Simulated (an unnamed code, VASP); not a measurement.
**Two plane-wave programs on Ge5Br**

```xyz
6
Lattice="5.6517 0.0000 0.0000 -2.8258 4.8945 0.0000 0.0000 0.0000 4.6764" Properties=species:S:1:pos:R:3 pbc="T T T"
Ge    0.0000    3.2630    2.3382
Ge   -1.6291    2.8217    0.0000
Ge    3.2582    0.0000    0.0000
Ge    1.1967    2.0728    0.0000
Ge    2.8258    1.6315    2.3382
Br    0.0000    0.0000    2.3382
```

Change from the starting cell: species swapped into the La5Mg type (P-62m, No. 189).

Alike in both runs: functional PBE; k mesh 3 × 3 × 4; occupations gaussian, width 0.1 eV; no spin polarisation.

The unnamed code relaxed the structure, and its values are those at the end. VASP's run is a single point on that final structure, the one shown.

|  | VASP | unnamed code |
| --- | --- | --- |
| version | VASP 6.6.1 | unnamed code |
| potentials or method | VASP PAW PBE potentials, release 64 (Ge_d, Br) | scalar-relativistic, plane waves, PAW |
| plane-wave cutoff (eV) | 520 | 420 |
| valence electrons in the cell | 77 | 77 |

```csv
,VASP,unnamed code,unnamed code less VASP
gap on the k mesh at the Fermi level (eV),none,none,-
pressure (GPa),0.0,0.0,-0.04
```

A gap of «none» marks a metal or a gap that the smearing closes. The functional is the same, so the differences come from potentials, cutoffs and numerics.

The k mesh is coarse, so the values compare programs but aren't converged.

How long it took:

- unnamed code: 61 s of wall time on 1 thread of an Intel Xeon Platinum 8259CL (Skylake/Cascade Lake), started by `dft run input.yaml --threads 1 --pin off --max-ram 2560MiB --backend cpu --events-out ev --progress --plain --runs-dir out`.

Each run was timed once on a host shared with other jobs, which can slow it. The unnamed code's time covers its whole relaxation, of 8 steps. The unnamed code was a development build.
